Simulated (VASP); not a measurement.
# ScAlSbP3 (P4/mmm) in VASP: a series of runs, part 2 of 2

VASP 6.6.1. The steps go on from the part before.

**3. Relaxation of cell and atoms, PBE**

This run uses another cell than the first one, of 24.19 Å³/atom.

INCAR reads:

```
PREC = Accurate
ENCUT = 600
EDIFF = 1E-6
ISMEAR = 0
SIGMA = 0.1
LREAL = False
LASPH = True
NELM = 60
ALGO = Normal
ISIF = 3
LWAVE = False
LCHARG = False
GGA = PE
IBRION = 2
NSW = 90
EDIFFG = -0.04
```

KPOINTS reads:

```
Automatic mesh
0
Gamma
  4 4 2
```

POSCAR reads:

```
ScAlSbP3
1.0
    4.2239197000      0.0000000000      0.0000000000
    0.0000000000      4.2239197000      0.0000000000
    0.0000000000      0.0000000000      8.1348639200
Sc Al Sb P
1 1 1 3
Direct
    0.0000000000      0.0000000000      0.0000000000
    0.5000000000      0.5000000000      0.5000000000
    0.5000000000      0.5000000000      0.0000000000
    0.0000000000      0.5000000000      0.5000000000
    0.5000000000      0.0000000000      0.5000000000
    0.0000000000      0.0000000000      0.5000000000
```

Potentials or basis: VASP PAW PBE potentials, release 64 (Sc_sv, Al, Sb, P).

Command:

```bash
$ cat potpaw_PBE.64/Sc_sv/POTCAR potpaw_PBE.64/Al/POTCAR potpaw_PBE.64/Sb/POTCAR potpaw_PBE.64/P/POTCAR > POTCAR
$ mpirun -np 1 vasp_std > vasp.out
```

OUTCAR:

```text
PREC = Accurate
   ENCUT = 600
   EDIFF = 1E-6
   ISMEAR = 0
   LREAL = False
   LASPH = True
   NELM = 60
   ISIF = 3
   GGA = PE
   IBRION = 2
   NSW = 90
   EDIFFG = -0.04

 ion  position               nearest neighbor table
   1  0.000  0.000  0.000-   3 2.99   3 2.99   3 2.99   3 2.99
   2  0.500  0.500  0.500-   4 2.11   5 2.11   5 2.11   4 2.11   6 2.99   6 2.99   6 2.99   6 2.99

   3  0.500  0.500  0.000-   1 2.99   1 2.99   1 2.99   1 2.99
   4  0.000  0.500  0.500-   2 2.11   6 2.11   6 2.11   2 2.11
   5  0.500  0.000  0.500-   2 2.11   6 2.11   2 2.11   6 2.11
   6  0.000  0.000  0.500-   4 2.11   5 2.11   4 2.11   5 2.11   2 2.99   2 2.99   2 2.99   2 2.99

  LATTYP: Found a simple tetragonal cell.
 ALAT       =     4.2239197000
 C/A-ratio  =     1.9259040175

  Lattice vectors:

 A1 = (   4.2239197000,   0.0000000000,   0.0000000000)
 A2 = (   0.0000000000,   4.2239197000,   0.0000000000)
 A3 = (   0.0000000000,   0.0000000000,   8.1348639200)

Analysis of symmetry for initial positions (statically):
=====================================================================
 Subroutine PRICEL returns:
 Original cell was already a primitive cell.

 Routine SETGRP: Setting up the symmetry group for a
 simple tetragonal supercell.

 Subroutine GETGRP returns: Found 16 space group operations
 (whereof 16 operations were pure point group operations)
 out of a pool of 16 trial point group operations.

The static configuration has the point symmetry D_4h.

Analysis of symmetry for dynamics (positions and initial velocities):
=====================================================================
 Subroutine PRICEL returns:
 Original cell was already a primitive cell.

 Routine SETGRP: Setting up the symmetry group for a
 simple tetragonal supercell.

 Subroutine GETGRP returns: Found 16 space group operations
 (whereof 16 operations were pure point group operations)
[... 107 lines left out ...]
   PSTRESS=    0.0 pullay stress
   NELECT =      34.0000    total number of electrons
   NUPDOWN=      -1.0000    fix difference up-down
   EMIN   =  10.00;   EMAX   =-10.00  energy-range for DOS
   EFERMI =   0.00;   METHOD = LEGACY
   ISMEAR =     0;   SIGMA  =   0.10  broadening in eV -4-tet -1-fermi 0-gaus
   EFERMI_NEDOS =   21; number of points for ismear=-14 and -15
   IALGO  =     38    algorithm
   IMIX   =      4    mixing-type and parameters
     AMIX     =   0.40;   BMIX     =  1.00
     AMIX_MAG =   1.60;   BMIX_MAG =  1.00
  volume/ion in A,a.u.               =      24.19       163.24
  Fermi-wavevector in a.u.,A,eV,Ry     =   1.009192  1.907097 13.857114  1.018469
  Thomas-Fermi vector in A             =   2.142106
   LORBIT       =      0    0 simple, 1 ext, 2 COOP (PROOUT), +10 PAW based schemes
   GGA     = PE    functional components
   LHFCALC =     F    Hartree Fock is set to
   AEXX    =    0.0000 exact exchange contribution
   IVDW    =     0    specifies the selected vdW correction
   LEPSILON=     F    determine dielectric tensor
   LRPA    =     F    only Hartree local field effects (RPA)
 conjugate gradient relaxation of ions
 non-spin polarized calculation
 Gauss-broadening in eV      SIGMA  =   0.10
  energy-cutoff  :      600.00
  volume of cell :      145.14
 maximum number of plane-waves:      4872
 NGX is ok and might be reduce to    36

--------------------------------------- Ionic step        1  -------------------------------------------

 number of electron      33.9999997 magnetization

 Free energy of the ion-electron system (eV)
  ---------------------------------------------------
  ext. energy  EPLUGINS =         0.00000000
  ---------------------------------------------------
  free energy    TOTEN  =       -26.76070974 eV

  energy without entropy =      -26.75003074  energy(sigma->0) =      -26.75537024

------------------------ aborting loop because EDIFF is reached ----------------------------------------

  FORCE on cell =-STRESS in cart. coord.  units (eV):
  Direction    XX          YY          ZZ          XY          YZ          ZX
  --------------------------------------------------------------------------------------
  -------------------------------------------------------------------------------------
  Total       22.2013760     22.2013760     -1.7962924      0.0000000     -0.0000000      0.0000000
  in kB      245.0805665    245.0805665    -19.8292376      0.0000000     -0.0000000      0.0000000
  external PRESSURE =     156.7772985 kB  Pullay stress =       0.0000000 kB
[... 694 lines left out ...]
     20      15.5019      0.00000
     21      15.5019      0.00000

[... ionic steps 4 to 13 ...]

--------------------------------------- Ionic step       14  -------------------------------------------

 number of electron      34.0000003 magnetization

------------------------ aborting loop because EDIFF is reached ----------------------------------------
[... 370 lines left out ...]
--------------------------------------- Ionic step       16  -------------------------------------------

 number of electron      34.0000000 magnetization

 Free energy of the ion-electron system (eV)
  ---------------------------------------------------
  ext. energy  EPLUGINS =         0.00000000
  ---------------------------------------------------
  free energy    TOTEN  =       -30.17336059 eV

  energy without entropy =      -30.14625246  energy(sigma->0) =      -30.15980652

 E-fermi :   6.4734     XC(G=0):  -9.9737

 val. band max:        6.4481453274   @ k =   0.2500   0.2500   0.0000
 cond. band min:       6.4892523755   @ k =   0.5000   0.2500   0.5000
 fundamental gap:      0.0411070481
 Fermi energy:         6.4733955438
[... 319 lines left out ...]
  FREE ENERGIE OF THE ION-ELECTRON SYSTEM (eV)
  ---------------------------------------------------
  free  energy   TOTEN  =       -30.1733605924 eV

  energy  without entropy=      -30.1462524564  energy(sigma->0) =      -30.15980652

 reached required accuracy - stopping structural energy minimisation
```

OSZICAR:

```text
N       E                     dE             d eps       ncg     rms          rms(c)
DAV:   1     0.313300999872E+03    0.31330E+03   -0.14592E+04   504   0.158E+03
DAV:   2     0.162222897542E+02   -0.29708E+03   -0.29160E+03   552   0.407E+02
DAV:   3    -0.280799646832E+02   -0.44302E+02   -0.42802E+02   800   0.127E+02
[... 223 lines left out ...]
DAV:   4    -0.301734884055E+02    0.11875E-02   -0.42950E-03   687   0.518E-01    0.740E-02
DAV:   5    -0.301733835507E+02    0.10485E-03   -0.37548E-04   841   0.168E-01    0.467E-02
DAV:   6    -0.301733672286E+02    0.16322E-04   -0.25343E-05   595   0.311E-02    0.234E-02
DAV:   7    -0.301733612938E+02    0.59348E-05   -0.49028E-06   583   0.183E-02    0.559E-03
DAV:   8    -0.301733605924E+02    0.70145E-06   -0.90596E-07   342   0.931E-03
  16 F= -.30173361E+02 E0= -.30159807E+02  d E =-.152447E+00
```

CONTCAR:

```text
ScAlSbP3
   1.00000000000000
     4.8149616696973299   -0.0000000000000000   -0.0000000000000000
     0.0000000000000000    4.8149616696973299   -0.0000000000000000
    -0.0000000000000000   -0.0000000000000000    5.3694310897663886
  Sc              Al              Sb              P
     1     1     1     3
Direct
     0.0000000000000000    0.0000000000000000    0.0000000000000000
     0.5000000000000000    0.5000000000000000    0.5000000000000000
     0.5000000000000000    0.5000000000000000    0.0000000000000000
     0.0000000000000000    0.5000000000000000    0.5000000000000000
     0.5000000000000000    0.0000000000000000    0.5000000000000000
     0.0000000000000000    0.0000000000000000    0.5000000000000000

  0.00000000E+00  0.00000000E+00  0.00000000E+00
  0.00000000E+00  0.00000000E+00  0.00000000E+00
  0.00000000E+00  0.00000000E+00  0.00000000E+00
  0.00000000E+00  0.00000000E+00  0.00000000E+00
  0.00000000E+00  0.00000000E+00  0.00000000E+00
  0.00000000E+00  0.00000000E+00  0.00000000E+00
```

Wall time 18 min (1 thread of Intel Xeon 6975P-C, shared host); peak memory 0.36 GiB.

What came out:

```
Free energy                           : -30.1734 eV
Relaxed volume                        : 20.75 Å³/atom
Relaxed cell                          : a = 4.815 Å, b = 4.815 Å, c = 5.369 Å, α = 90.00°, β = 90.00°, γ = 90.00°
Space group after relaxing (to 0.1 Å) : P4/mmm (No. 123)
Pressure after relaxing               : 0.1 GPa
Band gap on the k mesh                : zero (bands 17 and 18 overlap by 0.44 eV)
```

Final structure:
```cif
data_structure
_symmetry_space_group_name_H-M 'P 1'
_symmetry_Int_Tables_number 1
_cell_length_a 4.8150
_cell_length_b 4.8150
_cell_length_c 5.3694
_cell_angle_alpha 90.000
_cell_angle_beta 90.000
_cell_angle_gamma 90.000
_cell_volume 124.48
loop_
_atom_site_label
_atom_site_type_symbol
_atom_site_fract_x
_atom_site_fract_y
_atom_site_fract_z
_atom_site_occupancy
Sc1 Sc 0.00000 0.00000 0.00000 1
Al1 Al 0.50000 0.50000 0.50000 1
Sb1 Sb 0.50000 0.50000 0.00000 1
P1 P 0.00000 0.50000 0.50000 1
P2 P 0.50000 0.00000 0.50000 1
P3 P 0.00000 0.00000 0.50000 1
```

Caveat: the k points lie up to 0.59 Å⁻¹ apart in the final cell; semilocal functionals underestimate gaps, and a narrow one can read as zero; a cell axis changed by over 15 % at a fixed basis, so the end point is rough; spin-orbit coupling is left out, which moves the levels of the heavy elements.

The gap in the log of VASP goes by the Fermi energy; the results here count the filled bands.